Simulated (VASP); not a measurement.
# BN (F-43m) in VASP: further runs

Runs on BN. Level: PBE+D3(BJ). Tasks: single point, relaxation of cell and atoms.

Everything below comes from runs of VASP 6.6.1. Logs are shortened: lines on timing, memory, paths and dates and some standing lists are left out, and cuts for length are marked.

## Step 1: The cell of the first run

The structure is cubic, space group F-43m (No. 216). The conventional cell has a = 3.606 Å, b = 3.606 Å, c = 3.606 Å, α = 90.00°, β = 90.00°, γ = 90.00°. Within 2.1 Å of B (site symmetry -43m) lie 4 N at 1.56 Å. Within 2.1 Å of N (site symmetry -43m) lie 4 B at 1.56 Å.

## Step 2: Single point, PBE+D3(BJ)

Contents of INCAR:

```
SYSTEM = BN
PREC = Accurate
ENCUT = 600
EDIFF = 1E-6
ISMEAR = 0
SIGMA = 0.02
LREAL = .FALSE.
LASPH = .TRUE.
NELM = 120
ALGO = Normal
ISIF = 2
LWAVE = .FALSE.
LCHARG = .TRUE.
GGA = PE
IVDW = 12
LELF = .TRUE.
LVHAR = .TRUE.
NBANDS = 11
GGA_COMPAT = .FALSE.
```

Contents of KPOINTS:

```
regular mesh
0
G
  12 12 12
  0 0 0
```

Contents of POSCAR:

```
BN
1.0
    0.0000000000      1.8029262634      1.8029262634
    1.8029262634      0.0000000000      1.8029262634
    1.8029262634      1.8029262634      0.0000000000
B N
1 1
Direct
    0.0000000000      0.0000000000      0.0000000000
    0.2500000000      0.2500000000      0.2500000000
```

Potentials or basis: VASP PAW PBE potentials, release 64 (B, N).

Run with:

```
$ cat potpaw_PBE.64/B/POTCAR potpaw_PBE.64/N/POTCAR > POTCAR
$ mpirun -np 1 vasp_std > vasp.out
```

OUTCAR:

```text
SYSTEM = BN
   PREC = Accurate
   ENCUT = 600
   EDIFF = 1E-6
   ISMEAR = 0
   LREAL = .FALSE.
   LASPH = .TRUE.
   NELM = 120
   ISIF = 2
   GGA = PE
   IVDW = 12
 IVDW          = 12

 ion  position               nearest neighbor table
   1  0.000  0.000  0.000-   2 1.56   2 1.56   2 1.56   2 1.56
   2  0.250  0.250  0.250-   1 1.56   1 1.56   1 1.56   1 1.56

  LATTYP: Found a face centered cubic cell.
 ALAT       =     3.6058525268

  Lattice vectors:

 A1 = (   0.0000000000,   1.8029262634,   1.8029262634)
 A2 = (   1.8029262634,   0.0000000000,   1.8029262634)
 A3 = (   1.8029262634,   1.8029262634,   0.0000000000)

Analysis of symmetry for initial positions (statically):
=====================================================================
 Subroutine PRICEL returns:
 Original cell was already a primitive cell.

 Routine SETGRP: Setting up the symmetry group for a
 face centered cubic supercell.

 Subroutine GETGRP returns: Found 24 space group operations
 (whereof 24 operations were pure point group operations)
 out of a pool of 48 trial point group operations.

The static configuration has the point symmetry T_d .

Analysis of symmetry for dynamics (positions and initial velocities):
=====================================================================
 Subroutine PRICEL returns:
 Original cell was already a primitive cell.

 Routine SETGRP: Setting up the symmetry group for a
 face centered cubic supercell.

 Subroutine GETGRP returns: Found 24 space group operations
 (whereof 24 operations were pure point group operations)
 out of a pool of 48 trial point group operations.

The dynamic configuration has the point symmetry T_d .

 Subroutine INISYM returns: Found 24 space group operations
 (whereof 24 operations are pure point group operations),
 and found     1 'primitive' translations

----------------------------------------------------------------------------------------

                                     Primitive cell

  volume of cell :      11.7210

  direct lattice vectors                    reciprocal lattice vectors
     0.000000000  1.802926263  1.802926263    -0.277326927  0.277326927  0.277326927
     1.802926263  0.000000000  1.802926263     0.277326927 -0.277326927  0.277326927
     1.802926263  1.802926263  0.000000000     0.277326927  0.277326927 -0.277326927

  length of vectors
     2.549722774  2.549722774  2.549722774     0.480344328  0.480344328  0.480344328

[... 86 lines left out ...]
   ISIF   =      2    stress and relaxation
   ISYM   =      2    0-nonsym 1-usesym 2-fastsym
   POTIM  = 0.5000    time-step for ionic-motion
   TEBEG  =    0.0;   TEEND  =   0.0 temperature during run
   PSTRESS=    0.0 pullay stress
   NELECT =       8.0000    total number of electrons
   NUPDOWN=      -1.0000    fix difference up-down
   EMIN   =  10.00;   EMAX   =-10.00  energy-range for DOS
   EFERMI =   0.00;   METHOD = LEGACY
   ISMEAR =     0;   SIGMA  =   0.02  broadening in eV -4-tet -1-fermi 0-gaus
   EFERMI_NEDOS =   21; number of points for ismear=-14 and -15
   IALGO  =     38    algorithm
   IMIX   =      4    mixing-type and parameters
     AMIX     =   0.40;   BMIX     =  1.00
     AMIX_MAG =   1.60;   BMIX_MAG =  1.00
  volume/ion in A,a.u.               =       5.86        39.55
  Fermi-wavevector in a.u.,A,eV,Ry     =   1.441397  2.723845 28.267798  2.077625
  Thomas-Fermi vector in A             =   2.560034
   LORBIT       =      0    0 simple, 1 ext, 2 COOP (PROOUT), +10 PAW based schemes
   GGA     = PE    functional components
   LHFCALC =     F    Hartree Fock is set to
   AEXX    =    0.0000 exact exchange contribution
   IVDW    =    12    specifies the selected vdW correction
   LEPSILON=     F    determine dielectric tensor
   LRPA    =     F    only Hartree local field effects (RPA)
 non-spin polarized calculation
 Gauss-broadening in eV      SIGMA  =   0.02
  energy-cutoff  :      600.00
  volume of cell :       11.72
 maximum number of plane-waves:       399
   NGX = 11   NGY = 11   NGZ = 11

 number of electron       7.9999999 magnetization

 Free energy of the ion-electron system (eV)
  ---------------------------------------------------
  ext. energy  EPLUGINS =         0.00000000
  ---------------------------------------------------
  free energy    TOTEN  =       -17.45066303 eV

  energy without entropy =      -17.45066303  energy(sigma->0) =      -17.45066303

 E-fermi :   7.5976     XC(G=0): -12.8598

 val. band max:        7.4966751390   @ k =   0.0000   0.0000   0.0000
 cond. band min:      11.9639027160   @ k =   0.5000   0.5000   0.0000
 fundamental gap:      4.4672275770
 Fermi energy:         7.5976253366

 k-point     1 :       0.0000    0.0000    0.0000
  band No.  band energies     occupation
      1     -12.8209      2.00000
      2       7.4967      2.00000
      3       7.4967      2.00000
      4       7.4967      2.00000
      5      16.3526      0.00000
      6      16.3526      0.00000
      7      16.3526      0.00000
      8      17.9705      0.00000
      9      32.3921      0.00000
     10      35.3563      0.00000
     11      35.3563      0.00000
[... 309 lines left out ...]
 k-point    24 :      -0.4167    0.1667    0.0000
  band No.  band energies     occupation
      1      -8.2022      2.00000
      2      -2.5665      2.00000
      3       3.3480      2.00000
      4       4.9097      2.00000
      5      16.8487      0.00000
      6      19.7969      0.00000
      7      19.7982      0.00000
      8      23.2859      0.00000
      9      28.6447      0.00000
     10      32.9413      0.00000
     11      34.3295      0.00000

 [... further k-points ...]

------------------------ aborting loop because EDIFF is reached ----------------------------------------

 Edisp (eV)   -0.42156

 E8    (eV) :    -0.1246

  FORCE on cell =-STRESS in cart. coord.  units (eV):
  Direction    XX          YY          ZZ          XY          YZ          ZX
  --------------------------------------------------------------------------------------
  -------------------------------------------------------------------------------------
  Total       0.01631     0.01631     0.01631     0.00000     0.00000    -0.00000
  in kB       2.22928     2.22928     2.22928     0.00000     0.00000    -0.00000
  external pressure =        2.23 kB  Pullay stress =        0.00 kB

 VOLUME and BASIS-vectors are now :
 -----------------------------------------------------------------------------
  energy-cutoff  :      600.00
  volume of cell :       11.72
      direct lattice vectors                 reciprocal lattice vectors
     0.000000000  1.802926263  1.802926263    -0.277326927  0.277326927  0.277326927
     1.802926263  0.000000000  1.802926263     0.277326927 -0.277326927  0.277326927
     1.802926263  1.802926263  0.000000000     0.277326927  0.277326927 -0.277326927

 POSITION                                       TOTAL-FORCE (eV/Angst)
 -----------------------------------------------------------------------------------
      0.00000      0.00000      0.00000        -0.000000     -0.000000     -0.000000
      0.90146      0.90146      0.90146         0.000000      0.000000      0.000000
 -----------------------------------------------------------------------------------
    total drift:                                0.000000      0.000000      0.000000

  FREE ENERGIE OF THE ION-ELECTRON SYSTEM (eV)
  ---------------------------------------------------
  free  energy   TOTEN  =       -17.8722242206 eV

  energy  without entropy=      -17.8722242206  energy(sigma->0) =      -17.87222422
```

OSZICAR:

```text
N       E                     dE             d eps       ncg     rms          rms(c)
DAV:   1     0.158996379724E+02    0.15900E+02   -0.54878E+03  1608   0.812E+02
DAV:   2    -0.177620741201E+02   -0.33662E+02   -0.32416E+02  1975   0.191E+02
DAV:   3    -0.184275117219E+02   -0.66544E+00   -0.66427E+00  1874   0.222E+01
DAV:   4    -0.184283400892E+02   -0.82837E-03   -0.82835E-03  1710   0.899E-01
DAV:   5    -0.184283408600E+02   -0.77082E-06   -0.77083E-06  1836   0.272E-02    0.673E+00
DAV:   6    -0.175391426136E+02    0.88920E+00   -0.29297E+00  1744   0.105E+01    0.327E+00
DAV:   7    -0.174648933602E+02    0.74249E-01   -0.10646E-01  1794   0.272E+00    0.192E+00
DAV:   8    -0.174503804285E+02    0.14513E-01   -0.36252E-02  1769   0.140E+00    0.197E-01
DAV:   9    -0.174505706603E+02   -0.19023E-03   -0.93041E-04  1668   0.265E-01    0.844E-02
DAV:  10    -0.174506578890E+02   -0.87229E-04   -0.12293E-04  1745   0.101E-01    0.154E-02
DAV:  11    -0.174506629601E+02   -0.50711E-05   -0.85295E-06  1806   0.246E-02    0.104E-02
DAV:  12    -0.174506630323E+02   -0.72231E-07   -0.14183E-06  1017   0.887E-03
   1 F= -.17872224E+02 E0= -.17872224E+02  d E =-.168754E-15
```

stdout:

```text
POSCAR found type information on POSCAR B N
 POSCAR found :  2 types and       2 ions
 scaLAPACK will be used
 LDA part: xc-table for (Slater+PW92), standard interpolation
 POSCAR, INCAR and KPOINTS ok, starting setup
 FFT: planning ... GRIDC
 FFT: planning ... GRID_SOFT
 FFT: planning ... GRID
 WAVECAR not read
 entering main loop
```

Run time: 8.4 s. Hardware: 1 thread of Intel Xeon 8481C, shared host; peak memory 0.14 GiB.

What came out:

- Free energy: -17.8722 eV
- Pressure: 0.2 GPa
- Band gap on the k mesh: 4.47 eV (least direct gap 8.86 eV)
- Dispersion energy per atom: -0.211 eV

A k mesh can miss the band edges.

## Step 3: Single point, PBE+D3(BJ)

This run uses another cell than the first one, of 5.88 Å³/atom.

Contents of INCAR:

```
PREC     = Accurate       # precision mode
ENCUT    = 600            # plane-wave cutoff, eV
EDIFF    = 1E-6           # SCF threshold, eV
ISMEAR   = 0              # smearing method
SIGMA    = 0.1            # smearing width, eV
LREAL    = F              # projectors in reciprocal space
LASPH    = T              # aspherical terms in the spheres
NELM     = 120            # most SCF steps
ALGO     = Normal         # electronic algorithm
ISIF     = 2              # what is computed and relaxed
LWAVE    = F              # write WAVECAR
LCHARG   = F              # write CHGCAR
GGA      = PE             # functional
IVDW     = 12             # dispersion correction
NBANDS   = 11             # bands
GGA_COMPAT= F
```

Contents of KPOINTS:

```
Automatic mesh
0
Gamma
  8 8 8
```

Contents of POSCAR:

```
BN
1.0
    0.0000000000      1.8050000000      1.8050000000
    1.8050000000      0.0000000000      1.8050000000
    1.8050000000      1.8050000000      0.0000000000
B N
1 1
Direct
    0.0000000000      0.0000000000      0.0000000000
    0.2500000000      0.2500000000      0.2500000000
```

Potentials or basis: VASP PAW PBE potentials, release 64 (B, N).

Run with:

```
$ cat potpaw_PBE.64/B/POTCAR potpaw_PBE.64/N/POTCAR > POTCAR
$ mpirun -np 1 vasp_std > vasp.out
```

Run time: 5.2 s. Hardware: 1 thread of Intel Xeon 8481C, shared host; peak memory 0.13 GiB.

The run converged. Its results:

```yaml
Free_energy: -17.8719 eV
Pressure: -1.1 GPa
Band_gap_on_the_k_mesh: 4.46 eV (least direct gap 8.84 eV)
Dispersion_energy_per_atom: -0.210 eV
```

Levels at points of the mesh, in eV from the valence-band top:
| k point | band 1 | band 2 | band 3 | band 4 | band 5 | band 6 | band 7 | band 8 | band 9 |
| --- | --- | --- | --- | --- | --- | --- | --- | --- | --- |
| (0.00, 0.00, 0.00) | -20.28 | 0.00 | 0.00 | 0.00 | 8.84 | 8.84 | 8.84 | 10.42 | 24.83 |
| (0.50, 0.00, 0.00) | -16.04 | -10.73 | -1.95 | -1.95 | 10.20 | 10.73 | 10.73 | 15.30 | 23.52 |
| (0.50, 0.50, 0.00) | -14.67 | -8.94 | -4.92 | -4.92 | 4.46 | 9.25 | 17.98 | 17.98 | 20.85 |

## Step 4: Relaxation of cell and atoms, PBE+D3(BJ)

This run uses another cell than the first one, of 5.88 Å³/atom.

Contents of INCAR:

```
SYSTEM = BN
ALGO = Normal
EDIFF = 1E-7
EDIFFG = -0.002
ENCUT = 600
GGA = PE
GGA_COMPAT = .False.
IBRION = 2
ISIF = 3
ISMEAR = 0
IVDW = 12
LASPH = .True.
LCHARG = .False.
LREAL = .False.
LWAVE = .False.
NELM = 120
NELMIN = 4
NSW = 100
PREC = Accurate
SIGMA = 0.02
```

Contents of KPOINTS:

```
k-points
0
Gamma
  12 12 12
  0 0 0
```

POSCAR is that of step 3.

Run with:

```
$ cat potpaw_PBE.64/B/POTCAR potpaw_PBE.64/N/POTCAR > POTCAR
$ mpirun -np 1 vasp_std > vasp.out
```

Run time: 14 s. Hardware: 1 thread of Intel Xeon 8481C, shared host; peak memory 0.14 GiB.

The run converged. Its results:

```
Free energy                           : -17.8723 eV
Relaxed volume                        : 5.86 Å³/atom
Relaxed cell                          : a = 2.550 Å, b = 2.550 Å, c = 2.550 Å, α = 60.00°, β = 60.00°, γ = 60.00°
Space group after relaxing (to 0.1 Å) : F-43m (No. 216)
Energy gained by relaxing             : 0.1 meV/atom
Ionic steps                           : 3
Pressure after relaxing               : 0.0 GPa
Band gap on the k mesh                : 4.47 eV (least direct gap 8.85 eV)
Dispersion energy per atom            : -0.211 eV
```

The path:
```tsv
step	energy change (eV)	largest force (eV/Å)	pressure (GPa)	volume (Å³)
1	0.0000	0.0000	-1.11	11.76
2	0.0000	0.0000	1.15	11.69
3	-0.0001	0.0000	0.01	11.73
```

Final structure:
```
B N
1.0
     0.00000    1.80324    1.80324
     1.80324    0.00000    1.80324
     1.80324    1.80324    0.00000
B N
1 1
Direct
  0.00000 0.00000 0.00000
  0.25000 0.25000 0.25000
```

Levels at points of the mesh, in eV from the valence-band top:
| k point | band 1 | band 2 | band 3 | band 4 | band 5 | band 6 | band 7 | band 8 |
| --- | --- | --- | --- | --- | --- | --- | --- | --- |
| (0.00, 0.00, 0.00) | -20.31 | 0.00 | 0.00 | 0.00 | 8.85 | 8.85 | 8.85 | 10.47 |
| (0.50, 0.00, 0.00) | -16.06 | -10.76 | -1.95 | -1.95 | 10.24 | 10.74 | 10.74 | 15.33 |
| (0.50, 0.50, 0.00) | -14.69 | -8.96 | -4.94 | -4.94 | 4.47 | 9.27 | 18.03 | 18.03 |

## Step 5: Summary

```csv
task,cell,k mesh,smearing,gap on the mesh (eV),pressure (GPa)
single point,"a = 2.550 Å, angles 60.0°, 2 atoms",12 × 12 × 12,gaussian 0.02 eV,4.47,0.2
single point,"a = 2.553 Å, angles 60.0°, 2 atoms",8 × 8 × 8,gaussian 0.1 eV,4.46,-1.1
relaxation of cell and atoms,"relaxed from a = 2.553 Å, angles 60.0°, 2 atoms",12 × 12 × 12,gaussian 0.02 eV,4.47,0.0
```

Alike in all rows: level PBE+D3(BJ); potentials or basis VASP PAW PBE potentials, release 64 (B, N); no spin polarisation; cutoff (eV) 600.

Absolute energies hang on the potentials; compare differences alone.
